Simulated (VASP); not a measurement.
# Cd26Te27 (a cell with a defect) in VASP: electric field gradients with PBE

Aim: the electric field gradients of Cd26Te27 (a cell with a defect) with PBE.

Program: VASP 6.6.1. These are calculated values, not measurements. Logs are shortened: lines on timing, memory, paths and dates and some standing lists are left out, and cuts for length are marked.

## (1) The cell of the first run

The cell holds a defect, 53 atoms: a = 13.598 Å, b = 13.598 Å, c = 13.598 Å, α = 60.00°, β = 60.00°, γ = 60.00°.

## (2) Electric field gradients, PBE (atoms taken out)

Contents of INCAR:

```
PREC = Accurate ; ENCUT = 520
EDIFF = 1E-8 ; ISMEAR = -1
SIGMA = 0.01 ; LREAL = Auto
LASPH = T ; NELM = 60
ALGO = Normal ; ISIF = 2
LWAVE = F ; LCHARG = F
GGA = PE ; LEFG = T
NELECT = 476.0 ; NBANDS = 269
LUSENCCL = F
```

Contents of KPOINTS:

```
regular mesh
0
Gamma
  2 2 2
```

Contents of POSCAR:

```
Cd26Te27
1.0
    0.0000000000      9.6150000000      9.6150000000
    9.6150000000      0.0000000000      9.6150000000
    9.6150000000      9.6150000000      0.0000000000
Cd Te
26 27
Direct
    0.0000000000      0.0000000000      0.3333333333
    0.0000000000      0.0000000000      0.6666666667
    0.0000000000      0.3333333333      0.0000000000
    0.0000000000      0.3333333333      0.3333333333
    0.0000000000      0.3333333333      0.6666666667
    0.0000000000      0.6666666667      0.0000000000
    0.0000000000      0.6666666667      0.3333333333
    0.0000000000      0.6666666667      0.6666666667
    0.3333333333      0.0000000000      0.0000000000
    0.3333333333      0.0000000000      0.3333333333
    0.3333333333      0.0000000000      0.6666666667
    0.3333333333      0.3333333333      0.0000000000
    0.3333333333      0.3333333333      0.3333333333
    0.3333333333      0.3333333333      0.6666666667
    0.3333333333      0.6666666667      0.0000000000
    0.3333333333      0.6666666667      0.3333333333
    0.3333333333      0.6666666667      0.6666666667
    0.6666666667      0.0000000000      0.0000000000
    0.6666666667      0.0000000000      0.3333333333
    0.6666666667      0.0000000000      0.6666666667
    0.6666666667      0.3333333333      0.0000000000
    0.6666666667      0.3333333333      0.3333333333
    0.6666666667      0.3333333333      0.6666666667
    0.6666666667      0.6666666667      0.0000000000
    0.6666666667      0.6666666667      0.3333333333
    0.6666666667      0.6666666667      0.6666666667
    0.0833333333      0.0833333333      0.0833333333
    0.0833333333      0.0833333333      0.4166666667
    0.0833333333      0.0833333333      0.7500000000
    0.0833333333      0.4166666667      0.0833333333
    0.0833333333      0.4166666667      0.4166666667
    0.0833333333      0.4166666667      0.7500000000
    0.0833333333      0.7500000000      0.0833333333
    0.0833333333      0.7500000000      0.4166666667
    0.0833333333      0.7500000000      0.7500000000
    0.4166666667      0.0833333333      0.0833333333
    0.4166666667      0.0833333333      0.4166666667
    0.4166666667      0.0833333333      0.7500000000
    0.4166666667      0.4166666667      0.0833333333
    0.4166666667      0.4166666667      0.4166666667
    0.4166666667      0.4166666667      0.7500000000
    0.4166666667      0.7500000000      0.0833333333
    0.4166666667      0.7500000000      0.4166666667
    0.4166666667      0.7500000000      0.7500000000
    0.7500000000      0.0833333333      0.0833333333
    0.7500000000      0.0833333333      0.4166666667
    0.7500000000      0.0833333333      0.7500000000
    0.7500000000      0.4166666667      0.0833333333
    0.7500000000      0.4166666667      0.4166666667
    0.7500000000      0.4166666667      0.7500000000
    0.7500000000      0.7500000000      0.0833333333
    0.7500000000      0.7500000000      0.4166666667
    0.7500000000      0.7500000000      0.7500000000
```

Potentials or basis: VASP PAW PBE potentials, release 64 (Cd, Te).

Command:

```console
$ cat potpaw_PBE.64/Cd/POTCAR potpaw_PBE.64/Te/POTCAR > POTCAR
$ mpirun -np 1 vasp_std > vasp.out
```

OUTCAR:

```text
PREC = Accurate
   ENCUT = 520
   EDIFF = 1E-8
   ISMEAR = -1
   LREAL = Auto
   LASPH = T
   NELM = 60
   ISIF = 2
   GGA = PE
   NELECT = 476.0

 ion  position               nearest neighbor table
   1  0.000  0.000  0.333-  27 2.78  28 2.78  34 2.78  46 2.78
   2  0.000  0.000  0.667-  29 2.78  28 2.78  35 2.78  47 2.78
   3  0.000  0.333  0.000-  27 2.78  30 2.78  32 2.78  48 2.78
   4  0.000  0.333  0.333-  28 2.78  30 2.78  49 2.78  31 2.78
   5  0.000  0.333  0.667-  29 2.78  31 2.78  32 2.78  50 2.78
   6  0.000  0.667  0.000-  33 2.78  30 2.78  35 2.78  51 2.78
[... 33 lines left out ...]
  40  0.417  0.417  0.417-  14 2.78  16 2.78  22 2.78  13 2.78
  41  0.417  0.417  0.750-  12 2.78  17 2.78  23 2.78  14 2.78
  42  0.417  0.750  0.083-   9 2.78  15 2.78  16 2.78  24 2.78
  43  0.417  0.750  0.417-  10 2.78  17 2.78  25 2.78  16 2.78
  44  0.417  0.750  0.750-  11 2.78  15 2.78  17 2.78  26 2.78
  45  0.750  0.083  0.083-  18 2.78  19 2.78  21 2.78
  46  0.750  0.083  0.417-   1 2.78  19 2.78  20 2.78  22 2.78
  47  0.750  0.083  0.750-  20 2.78  18 2.78   2 2.78  23 2.78
  48  0.750  0.417  0.083-   3 2.78  21 2.78  22 2.78  24 2.78
  49  0.750  0.417  0.417-   4 2.78  23 2.78  25 2.78  22 2.78
  50  0.750  0.417  0.750-   5 2.78  21 2.78  23 2.78  26 2.78
  51  0.750  0.750  0.083-  24 2.78  18 2.78   6 2.78  25 2.78
  52  0.750  0.750  0.417-   7 2.78  19 2.78  25 2.78  26 2.78
  53  0.750  0.750  0.750-  26 2.78  20 2.78  24 2.78   8 2.78

  LATTYP: Found a face centered cubic cell.
 ALAT       =    19.2300000000

  Lattice vectors:

 A1 = (   0.0000000000,   9.6150000000,   9.6150000000)
 A2 = (   9.6150000000,   0.0000000000,   9.6150000000)
 A3 = (   9.6150000000,   9.6150000000,   0.0000000000)

Analysis of symmetry for initial positions (statically):
=====================================================================
 Subroutine PRICEL returns:
 Original cell was already a primitive cell.

 Routine SETGRP: Setting up the symmetry group for a
 face centered cubic supercell.

 Subroutine GETGRP returns: Found 24 space group operations
 (whereof 24 operations were pure point group operations)
 out of a pool of 48 trial point group operations.

The static configuration has the point symmetry T_d .

Analysis of symmetry for dynamics (positions and initial velocities):
=====================================================================
 Subroutine PRICEL returns:
 Original cell was already a primitive cell.

 Routine SETGRP: Setting up the symmetry group for a
 face centered cubic supercell.

 Subroutine GETGRP returns: Found 24 space group operations
 (whereof 24 operations were pure point group operations)
 out of a pool of 48 trial point group operations.

The dynamic configuration has the point symmetry T_d .

 Subroutine INISYM returns: Found 24 space group operations
 (whereof 24 operations are pure point group operations),
 and found     1 'primitive' translations

----------------------------------------------------------------------------------------

                                     Primitive cell

  volume of cell :    1777.7794

  direct lattice vectors                    reciprocal lattice vectors
     0.000000000  9.615000000  9.615000000    -0.052002080  0.052002080  0.052002080
     9.615000000  0.000000000  9.615000000     0.052002080 -0.052002080  0.052002080
     9.615000000  9.615000000  0.000000000     0.052002080  0.052002080 -0.052002080

  length of vectors
    13.597663402 13.597663402 13.597663402     0.090070245  0.090070245  0.090070245

  position of ions in fractional coordinates (direct lattice)
     0.000000000  0.000000000  0.333333333
     0.000000000  0.000000000  0.666666667
     0.000000000  0.333333333  0.000000000
     0.000000000  0.333333333  0.333333333
     0.000000000  0.333333333  0.666666667
     0.000000000  0.666666667  0.000000000
[... 45 lines left out ...]
     0.750000000  0.750000000  0.416666667
     0.750000000  0.750000000  0.750000000

  ion indices of the primitive-cell ions
[... 113 lines left out ...]
   TEBEG  =    0.0;   TEEND  =   0.0 temperature during run
   PSTRESS=    0.0 pullay stress
   NELECT =     476.0000    total number of electrons
   NUPDOWN=      -1.0000    fix difference up-down
   EMIN   =  10.00;   EMAX   =-10.00  energy-range for DOS
   EFERMI =   0.00;   METHOD = LEGACY
   ISMEAR =    -1;   SIGMA  =   0.01  broadening in eV -4-tet -1-fermi 0-gaus
   EFERMI_NEDOS =   21; number of points for ismear=-14 and -15
   IALGO  =     38    algorithm
   IMIX   =      4    mixing-type and parameters
     AMIX     =   0.40;   BMIX     =  1.00
     AMIX_MAG =   1.60;   BMIX_MAG =  1.00
  volume/ion in A,a.u.               =      33.54       226.36
  Fermi-wavevector in a.u.,A,eV,Ry     =   1.055159  1.993961 15.148186  1.113360
  Thomas-Fermi vector in A             =   2.190347
   LORBIT       =      0    0 simple, 1 ext, 2 COOP (PROOUT), +10 PAW based schemes
   GGA     = PE    functional components
   LHFCALC =     F    Hartree Fock is set to
   AEXX    =    0.0000 exact exchange contribution
   IVDW    =     0    specifies the selected vdW correction
   LEPSILON=     F    determine dielectric tensor
   LRPA    =     F    only Hartree local field effects (RPA)
 non-spin polarized calculation
  energy-cutoff  :      520.00
  volume of cell :     1777.78
 maximum number of plane-waves:     47960
 NGX is ok and might be reduce to   108

 number of electron     475.9999880 magnetization

 Free energy of the ion-electron system (eV)
  ---------------------------------------------------
  ext. energy  EPLUGINS =         0.00000000
  ---------------------------------------------------
  free energy    TOTEN  =      -118.97405028 eV

  energy without entropy =     -118.97405028  energy(sigma->0) =     -118.97405028

 E-fermi :   3.1364     XC(G=0):  -8.6806

 val. band max:        2.9019345655   @ k =   0.0000   0.0000   0.0000
 cond. band min:       3.4421803720   @ k =   0.0000   0.0000   0.0000
 fundamental gap:      0.5402458064
 Fermi energy:         3.1364068738

 k-point     1 :       0.0000    0.0000    0.0000
  band No.  band energies     occupation
      1      -8.9096      2.00000
      2      -8.6748      2.00000
      3      -8.6482      2.00000
      4      -8.6482      2.00000
      5      -8.6482      2.00000
      6      -8.5516      2.00000
[... 748 lines left out ...]
    249       5.3606      0.00000
    250       5.3989      0.00000
 [bands above 250 left out]

------------------------ aborting loop because EDIFF is reached ----------------------------------------

  FORCE on cell =-STRESS in cart. coord.  units (eV):
  Direction    XX          YY          ZZ          XY          YZ          ZX
  --------------------------------------------------------------------------------------
  -------------------------------------------------------------------------------------
  Total       62.4974266     62.4974266     62.4974266      0.0000000      0.0000000      0.0000000
  in kB       56.3241772     56.3241772     56.3241772      0.0000000      0.0000000      0.0000000
  external PRESSURE =      56.3241772 kB  Pullay stress =       0.0000000 kB

 VOLUME and BASIS-vectors are now :
 -----------------------------------------------------------------------------
  energy-cutoff  :      520.00
  volume of cell :     1777.78
      direct lattice vectors                 reciprocal lattice vectors
     0.000000000  9.615000000  9.615000000    -0.052002080  0.052002080  0.052002080
     9.615000000  0.000000000  9.615000000     0.052002080 -0.052002080  0.052002080
     9.615000000  9.615000000  0.000000000     0.052002080  0.052002080 -0.052002080

 POSITION                                       TOTAL-FORCE (eV/Angst)
 -----------------------------------------------------------------------------------
      3.20500      3.20500      0.00000        -0.219540     -0.219540      0.397266
      6.41000      6.41000      0.00000         0.219540      0.219540      0.397266
      3.20500      0.00000      3.20500        -0.219540      0.397266     -0.219540
      6.41000      3.20500      3.20500        -0.072984      0.072984      0.072984
      9.61500      6.41000      3.20500        -0.397266      0.219540     -0.219540
      6.41000      0.00000      6.41000         0.219540      0.397266      0.219540
[... 45 lines left out ...]
     11.21750     11.21750     14.42250         0.050186      0.050186     -0.067700
     14.42250     14.42250     14.42250        -0.000000     -0.000000     -0.000000
 -----------------------------------------------------------------------------------
    total drift:                               -0.000007     -0.000007     -0.000007

  FREE ENERGIE OF THE ION-ELECTRON SYSTEM (eV)
  ---------------------------------------------------
  free  energy   TOTEN  =      -118.9740502797 eV

  energy  without entropy=     -118.9740502796  energy(sigma->0) =     -118.97405028

 Electric field gradients (V/A^2)
---------------------------------------------------------------------
 ion       V_xx      V_yy      V_zz      V_xy      V_xz      V_yz
---------------------------------------------------------------------
   1       3.248     3.248    -6.497   -16.303    11.509    11.509
   2       3.248     3.248    -6.497   -16.303   -11.507   -11.507
   3       3.248    -6.497     3.248    11.509   -16.303    11.509
   4      -0.000     0.000     0.000    -3.506    -3.506     3.508
   5      -6.497     3.248     3.248    11.509   -11.508    16.304
   6       3.248    -6.497     3.248   -11.507   -16.303   -11.507
[... 45 lines left out ...]
  52       2.407     2.407    -4.815    22.334    10.709    10.709
  53      -0.000    -0.000    -0.000    -0.000    -0.000    -0.000
---------------------------------------------------------------------

 Electric field gradients after diagonalization (V/A^2)
 (convention: |V_zz| > |V_xx| > |V_yy|)
----------------------------------------------------------------------
 ion       V_xx      V_yy      V_zz     asymmetry (V_yy - V_xx)/ V_zz
----------------------------------------------------------------------
   1      19.551     6.828   -26.379       0.482
   2      19.551     6.825   -26.376       0.482
   3      19.551     6.828   -26.379       0.482
   4      -3.508    -3.506     7.014       0.000
   5      19.552     6.826   -26.378       0.482
   6      19.551     6.825   -26.376       0.482
[... 45 lines left out ...]
  52     -19.927   -11.197    31.124       0.281
  53       0.000     0.000    -0.000       0.000
----------------------------------------------------------------------

           NMR quadrupolar parameters

 Cq : quadrupolar parameter    Cq=e*Q*V_zz/h
 eta: asymmetry parameters     (V_yy - V_xx)/ V_zz
 Q  : nuclear electric quadrupole moment in mb (millibarn)
----------------------------------------------------------------------
 ion       Cq(MHz)       eta       Q (mb)
----------------------------------------------------------------------
   1      -0.064       0.482       1.000
   2      -0.064       0.482       1.000
   3      -0.064       0.482       1.000
   4       0.017       0.000       1.000
   5      -0.064       0.482       1.000
   6      -0.064       0.482       1.000
[... 45 lines left out ...]
  52       0.075       0.281       1.000
  53      -0.000       0.000       1.000
----------------------------------------------------------------------
```

Run time: 3.3 min. Hardware: 1 × NVIDIA H100 80GB with 1 thread of Intel Xeon 8481C, shared host; peak memory 2.7 GiB.

What came out:

```
Free energy                             : -118.9741 eV
Largest force                           : 0.618 eV/Å
Largest electric field gradient by atom : Cd -26.4, +7.0, +6.0, -3.9 (each value once); Te -295.1, -61.5, +31.1, -4.0, +0.0 (each value once) V/Å²
```

Forces on the atoms (eV/Å):
```
Cd  -0.220 -0.220  0.397
Cd   0.220  0.220  0.397
Cd  -0.220  0.397 -0.220
Cd  -0.073  0.073  0.073
Cd  -0.397  0.220 -0.220
Cd   0.220  0.397  0.220
Cd  -0.397 -0.220  0.220
Cd  -0.061  0.061  0.061
Cd   0.397 -0.220 -0.220
Cd   0.073 -0.073  0.073
Cd   0.220 -0.397 -0.220
Cd   0.073  0.073 -0.073
Cd  -0.073 -0.073 -0.073
Cd   0.000  0.000 -0.075
Cd   0.220 -0.220 -0.397
Cd   0.000 -0.075  0.000
Cd   0.075  0.000  0.000
Cd   0.397  0.220  0.220
Cd  -0.220 -0.397  0.220
Cd   0.061 -0.061  0.061
Cd  -0.220  0.220 -0.397
Cd  -0.075  0.000  0.000
Cd   0.000  0.075  0.000
Cd   0.061  0.061 -0.061
Cd   0.000  0.000  0.075
Cd  -0.061 -0.061 -0.061
Te  -0.357 -0.357 -0.357
Te   0.000  0.000 -0.066
Te   0.357  0.357 -0.357
Te   0.000 -0.066  0.000
Te   0.066  0.000  0.000
Te   0.050 -0.050  0.068
Te   0.357 -0.357  0.357
Te   0.050  0.068 -0.050
Te  -0.068 -0.050 -0.050
Te  -0.066  0.000  0.000
Te   0.000  0.066  0.000
Te  -0.050  0.050  0.068
Te   0.000  0.000  0.066
Te   0.018  0.018  0.018
Te  -0.018 -0.018  0.018
Te  -0.050  0.068  0.050
Te  -0.018  0.018 -0.018
Te  -0.068  0.050  0.050
Te  -0.357  0.357  0.357
Te   0.068  0.050 -0.050
Te  -0.050 -0.068 -0.050
Te   0.068 -0.050  0.050
Te   0.018 -0.018 -0.018
Te   0.050 -0.068  0.050
Te  -0.050 -0.050 -0.068
Te   0.050  0.050 -0.068
Te   0.000  0.000  0.000
```

Electric field gradients, principal values (V/Å²):
```csv
atom,least,middle,greatest (by size)
1 Cd,6.828,19.551,-26.379
2 Cd,6.825,19.551,-26.376
3 Cd,6.828,19.551,-26.379
4 Cd,-3.506,-3.508,7.014
5 Cd,6.826,19.552,-26.378
6 Cd,6.825,19.551,-26.376
7 Cd,6.826,19.552,-26.378
8 Cd,-2.986,-2.988,5.974
9 Cd,6.828,19.551,-26.379
10 Cd,-3.506,-3.508,7.014
11 Cd,6.826,19.552,-26.378
12 Cd,-3.506,-3.508,7.014
13 Cd,-3.508,-3.508,7.016
14 Cd,0.470,3.476,-3.946
15 Cd,6.826,19.552,-26.378
16 Cd,0.470,3.476,-3.946
17 Cd,0.470,3.474,-3.944
18 Cd,6.825,19.551,-26.376
19 Cd,6.826,19.552,-26.378
20 Cd,-2.986,-2.988,5.974
21 Cd,6.826,19.552,-26.378
22 Cd,0.470,3.476,-3.946
23 Cd,0.470,3.474,-3.944
24 Cd,-2.986,-2.988,5.974
25 Cd,0.470,3.474,-3.944
26 Cd,-2.988,-2.988,5.976
27 Te,147.545,147.545,-295.091
28 Te,20.375,41.171,-61.546
29 Te,147.545,147.545,-295.090
30 Te,20.375,41.171,-61.546
31 Te,20.375,41.171,-61.546
32 Te,-11.197,-19.927,31.124
33 Te,147.545,147.545,-295.090
34 Te,-11.197,-19.927,31.124
35 Te,-11.197,-19.927,31.124
36 Te,20.375,41.171,-61.546
37 Te,20.375,41.171,-61.546
38 Te,-11.197,-19.927,31.124
39 Te,20.375,41.171,-61.546
40 Te,2.020,2.020,-4.040
41 Te,2.020,2.020,-4.040
42 Te,-11.197,-19.927,31.124
43 Te,2.020,2.020,-4.040
44 Te,-11.197,-19.927,31.124
45 Te,147.545,147.545,-295.090
46 Te,-11.197,-19.927,31.124
47 Te,-11.197,-19.927,31.124
48 Te,-11.197,-19.927,31.124
49 Te,2.020,2.020,-4.040
50 Te,-11.197,-19.927,31.124
51 Te,-11.197,-19.927,31.124
52 Te,-11.197,-19.927,31.124
53 Te,0.000,0.000,0.000
```

Caveat: the cell carries a net charge on a neutralising background, which shifts energy and pressure; the cell differs from its parent crystal (atoms taken out); the cell is charged against a uniform background, so pressure and absolute levels hang on convention; without QUAD_EFG the Cq values of the log hold for a quadrupole moment of 1 mb, not for the nuclei; spin-orbit coupling is left out, which moves the levels of the heavy elements.
